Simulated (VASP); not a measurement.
# SiC in VASP: single point with LDA

Aim: the single point of SiC with LDA.

All numbers are computed with VASP 6.6.1; they aren't measurements. Logs are shortened: lines on timing, memory, paths and dates and some standing lists are left out, and cuts for length are marked.

## Step 1: The cell of the first run

The cell holds a slab with vacuum, 24 atoms: a = 5.013 Å, b = 5.296 Å, c = 21.643 Å, α = 90.00°, β = 90.00°, γ = 90.00°.

## Step 2: Single point, LDA

File INCAR:

```
SYSTEM = SiC
PREC = Accurate
ENCUT = 520
EDIFF = 1E-6
ISMEAR = 0
SIGMA = 0.03
LREAL = .FALSE.
LASPH = .TRUE.
NELM = 120
ALGO = Normal
ISIF = 2
LWAVE = .FALSE.
LCHARG = .FALSE.
LDIPOL = .TRUE.
IDIPOL = 3
DIPOL = 0.5 0.5 0.500
GGA = CA
NBANDS = 66
GGA_COMPAT = .FALSE.
NELMDL = -8
```

File KPOINTS:

```
regular mesh
0
G
  4 4 1
  0 0 0
```

File POSCAR:

```
SiC
1.0
    5.0128992604      0.0000000000      0.0000000000
    0.0000000000      5.2955240390      0.0000000000
    0.0000000000      0.0000000000     21.6434305554
Si C
12 12
Direct
   -0.0177722682      0.6358170058      0.3330474289
    0.4822277318      0.3641829942      0.3330474289
    0.0013774178      0.1658199069      0.3920824497
    0.5013774178      0.8341800931      0.3920824497
   -0.0020203142      0.6658688344      0.4650166618
    0.4979796858      0.3341311656      0.4650166618
   -0.0020205200      0.1658688528      0.5349832614
    0.4979794800      0.8341311472      0.5349832614
    0.0013760246      0.6658198700      0.6079176996
    0.5013760246      0.3341801300      0.6079176996
   -0.0177732932      0.1358170180      0.6669525677
    0.4822267068      0.8641829820      0.6669525677
    0.6378607438      0.6633764206      0.3253016603
    0.1378607438      0.3366235794      0.3253016603
    0.6274347794      0.1635878013      0.3934985908
    0.1274347794      0.8364121987      0.3934985908
    0.6221221443      0.6678680537      0.4646431040
    0.1221221443      0.3321319463      0.4646431040
    0.6221219618      0.1678678745      0.5353567911
    0.1221219618      0.8321321255      0.5353567911
    0.6274335429      0.6635875721      0.6065014201
    0.1274335429      0.3364124279      0.6065014201
    0.6378597810      0.1633758283      0.6746983646
    0.1378597810      0.8366241717      0.6746983646
```

Potentials or basis: VASP PAW LDA potentials, release 64 (Si, C).

The run is started by

```bash
$ cat potpaw_LDA.64/Si/POTCAR potpaw_LDA.64/C/POTCAR > POTCAR
$ mpirun -np 1 vasp_std > vasp.out
```

OUTCAR:

```text
SYSTEM = SiC
   PREC = Accurate
   ENCUT = 520
   EDIFF = 1E-6
   ISMEAR = 0
   LREAL = .FALSE.
   LASPH = .TRUE.
   NELM = 120
   ISIF = 2
   GGA = CA
   NELMDL = -8

 ion  position               nearest neighbor table
   1  0.982  0.636  0.333-  13 1.74  14 1.77  16 1.84   3 2.80   5 2.86   2 2.89   2 2.89   4 2.92
                             4 3.08   3 3.09
   2  0.482  0.364  0.333-  14 1.74  13 1.77  15 1.84   4 2.80   6 2.86   1 2.89   1 2.89   3 2.92
                             3 3.08   4 3.09
   3  0.001  0.166  0.392-  14 1.84  16 1.86  15 1.87  18 1.90   1 2.80   2 2.92   4 3.06   4 3.06
                             6 3.08   5 3.08   5 3.08   2 3.08   1 3.09   7 3.09   6 3.11
   4  0.501  0.834  0.392-  13 1.84  15 1.86  16 1.87  17 1.90   2 2.80   1 2.92   3 3.06   3 3.06
                             5 3.08   6 3.08   6 3.08   1 3.08   2 3.09   8 3.09   5 3.11
   5  0.998  0.666  0.465-  20 1.87  18 1.87  17 1.88  16 1.91   1 2.86   7 3.05   7 3.05   6 3.06
                             6 3.06   8 3.06   8 3.06   4 3.08   3 3.08   3 3.08   9 3.09   4 3.11
   6  0.498  0.334  0.465-  19 1.87  17 1.87  18 1.88  15 1.91   2 2.86   8 3.05   8 3.05   5 3.06
                             5 3.06   7 3.06   7 3.06   3 3.08   4 3.08   4 3.08  10 3.09   3 3.11
   7  0.998  0.166  0.535-  18 1.87  20 1.87  19 1.88  22 1.91  11 2.86   5 3.05   5 3.05   8 3.06
                             8 3.06   6 3.06   6 3.06  10 3.08   9 3.08   9 3.08   3 3.09  10 3.11
   8  0.498  0.834  0.535-  17 1.87  19 1.87  20 1.88  21 1.91  12 2.86   6 3.05   6 3.05   7 3.06
                             7 3.06   5 3.06   5 3.06   9 3.08  10 3.08  10 3.08   4 3.09   9 3.11
   9  0.001  0.666  0.608-  24 1.84  22 1.86  21 1.87  20 1.90  11 2.80  12 2.92  10 3.06  10 3.06
[... 5 lines left out ...]
  12  0.482  0.864  0.667-  24 1.74  23 1.77  21 1.84  10 2.80   8 2.86  11 2.89  11 2.89   9 2.92
                             9 3.08  10 3.09
  13  0.638  0.663  0.325-   1 1.74   2 1.77   4 1.84
  14  0.138  0.337  0.325-   2 1.74   1 1.77   3 1.84
  15  0.627  0.164  0.393-   2 1.84   4 1.86   3 1.87   6 1.91
  16  0.127  0.836  0.393-   1 1.84   3 1.86   4 1.87   5 1.91
  17  0.622  0.668  0.465-   8 1.87   6 1.87   5 1.88   4 1.90
  18  0.122  0.332  0.465-   7 1.87   5 1.87   6 1.88   3 1.90
  19  0.622  0.168  0.535-   6 1.87   8 1.87   7 1.88  10 1.90
  20  0.122  0.832  0.535-   5 1.87   7 1.87   8 1.88   9 1.90
  21  0.627  0.664  0.607-  12 1.84  10 1.86   9 1.87   8 1.91
  22  0.127  0.336  0.607-  11 1.84   9 1.86  10 1.87   7 1.91
  23  0.638  0.163  0.675-  11 1.74  12 1.77  10 1.84
  24  0.138  0.837  0.675-  12 1.74  11 1.77   9 1.84

  LATTYP: Found a simple orthorhombic cell.
 ALAT       =     5.0128992604
 B/A-ratio  =     1.0563795049
 C/A-ratio  =     4.3175474772

  Lattice vectors:

 A1 = (   5.0128992604,   0.0000000000,   0.0000000000)
 A2 = (   0.0000000000,   5.2955240390,   0.0000000000)
 A3 = (   0.0000000000,   0.0000000000,  21.6434305554)
[... 176 lines left out ...]
     AMIX     =   0.40;   BMIX     =  1.00
     AMIX_MAG =   1.60;   BMIX_MAG =  1.00
  volume/ion in A,a.u.               =      23.94       161.55
  Fermi-wavevector in a.u.,A,eV,Ry     =   0.901690  1.703947 11.062146  0.813045
  Thomas-Fermi vector in A             =   2.024802
   LORBIT       =      0    0 simple, 1 ext, 2 COOP (PROOUT), +10 PAW based schemes
   GGA     = CA    functional components
   LHFCALC =     F    Hartree Fock is set to
   AEXX    =    0.0000 exact exchange contribution
   IVDW    =     0    specifies the selected vdW correction
   LEPSILON=     F    determine dielectric tensor
   LRPA    =     F    only Hartree local field effects (RPA)
 non-spin polarized calculation
 Gauss-broadening in eV      SIGMA  =   0.03
  energy-cutoff  :      520.00
  volume of cell :      574.54
 maximum number of plane-waves:     15536
 NGX is ok and might be reduce to    40
   NGX = 19   NGY = 19   NGZ = 81

 dipolmoment           0.000000      0.000000      0.000001 electrons x Angstroem

 number of electron      96.0000002 magnetization

 dipolmoment           0.000000      0.000000     -0.000001 electrons x Angstroem

 Free energy of the ion-electron system (eV)
  ---------------------------------------------------
  ext. energy  EPLUGINS =         0.00000000
  ---------------------------------------------------
  free energy    TOTEN  =      -189.76304472 eV

  energy without entropy =     -189.76304472  energy(sigma->0) =     -189.76304472

 E-fermi :   0.4576     XC(G=0):  -5.7216

 val. band max:        0.2609159562   @ k =   0.0000   0.0000   0.0000
 cond. band min:       1.8689543880   @ k =   0.2500   0.5000   0.0000
 fundamental gap:      1.6080384318
 Fermi energy:         0.4576456867

 k-point     1 :       0.0000    0.0000    0.0000
  band No.  band energies     occupation
      1     -15.2757      2.00000
      2     -14.5277      2.00000
      3     -13.0838      2.00000
      4     -11.8402      2.00000
      5     -11.6078      2.00000
      6     -11.4654      2.00000
[... 556 lines left out ...]
     59       5.2972      0.00000
     60       5.2972      0.00000
 [bands above 60 left out]

------------------------ aborting loop because EDIFF is reached ----------------------------------------

 vacuum level on the upper side and lower side of the slab       (xc-potential included)        -0.084        -0.084

  FORCE on cell =-STRESS in cart. coord.  units (eV):
  Direction    XX          YY          ZZ          XY          YZ          ZX
  --------------------------------------------------------------------------------------
  -------------------------------------------------------------------------------------
  Total        6.0604428      6.1001848      0.4073390      0.0000000      0.0000000      0.0000000
  in kB       16.9001641     17.0109886      1.1359064      0.0000000      0.0000000      0.0000000
  external PRESSURE =      11.6823531 kB  Pullay stress =       0.0000000 kB

 VOLUME and BASIS-vectors are now :
 -----------------------------------------------------------------------------
  energy-cutoff  :      520.00
  volume of cell :      574.54
      direct lattice vectors                 reciprocal lattice vectors
     5.012899260  0.000000000  0.000000000     0.199485357  0.000000000  0.000000000
     0.000000000  5.295524039  0.000000000     0.000000000  0.188838724  0.000000000
     0.000000000  0.000000000 21.643430555     0.000000000  0.000000000  0.046203396

 POSITION                                       TOTAL-FORCE (eV/Angst)
 -----------------------------------------------------------------------------------
      4.92381      3.36698      7.20829         0.013790     -0.000789     -0.006788
      2.41736      1.92854      7.20829         0.013790      0.000789     -0.006788
      0.00690      0.87810      8.48601        -0.006695      0.001218     -0.015136
      2.51335      4.41742      8.48601        -0.006695     -0.001218     -0.015136
      5.00277      3.52612     10.06456        -0.003606     -0.002655      0.001351
      2.49632      1.76940     10.06456        -0.003606      0.002655      0.001351
[... 16 lines left out ...]
      3.19753      0.86516     14.60279        -0.016548      0.004411      0.018809
      0.69108      4.43036     14.60279        -0.016548     -0.004411      0.018809
 -----------------------------------------------------------------------------------
    total drift:                                0.004362      0.000022      0.001124

  FREE ENERGIE OF THE ION-ELECTRON SYSTEM (eV)
  ---------------------------------------------------
  free  energy   TOTEN  =      -189.7630447249 eV

  energy  without entropy=     -189.7630447249  energy(sigma->0) =     -189.76304472

 vacuum level on the upper side and lower side of the slab         5.979         5.979
```

Run time: 8.4 min. Hardware: 1 thread of Oxide Virtual Turin-like, shared host; peak memory 0.52 GiB.

Results:

```
Free energy            : -189.7630 eV
Largest force          : 0.025 eV/Å
Band gap on the k mesh : 1.61 eV (least direct gap 1.84 eV)
```

Forces in eV/Å, atoms in the order of the input:
```
Si   0.014 -0.001 -0.007
Si   0.014  0.001 -0.007
Si  -0.007  0.001 -0.015
Si  -0.007 -0.001 -0.015
Si  -0.004 -0.003  0.001
Si  -0.004  0.003  0.001
Si  -0.004 -0.003 -0.001
Si  -0.004  0.003 -0.001
Si  -0.007  0.001  0.015
Si  -0.007 -0.001  0.015
Si   0.014 -0.001  0.007
Si   0.014  0.001  0.007
C   -0.017  0.004 -0.019
C   -0.017 -0.004 -0.019
C    0.011 -0.005  0.000
C    0.011  0.005  0.000
C    0.002 -0.002  0.002
C    0.002  0.002  0.002
C    0.002 -0.002 -0.002
C    0.002  0.002 -0.002
C    0.011 -0.005  0.000
C    0.011  0.005  0.000
C   -0.017  0.004  0.019
C   -0.017 -0.004  0.019
```

Levels at points of the mesh, in eV from the valence-band top:
```
           k point  band 44  band 45  band 46  band 47  band 48  band 49  band 50  band 51  band 52  band 53
(0.00, 0.00, 0.00)    -0.67    -0.52    -0.51    -0.26     0.00     1.84     1.99     2.76     2.97     3.29
(0.50, 0.00, 0.00)    -1.61    -0.62    -0.62    -0.44    -0.44     2.31     2.31     2.47     2.47     3.96
(0.00, 0.50, 0.00)    -1.03    -0.72    -0.72    -0.57    -0.57     2.00     2.00     3.24     3.24     3.53
(0.50, 0.50, 0.00)    -2.18    -0.86    -0.86    -0.86    -0.86     1.78     1.78     1.78     1.78     3.89
```
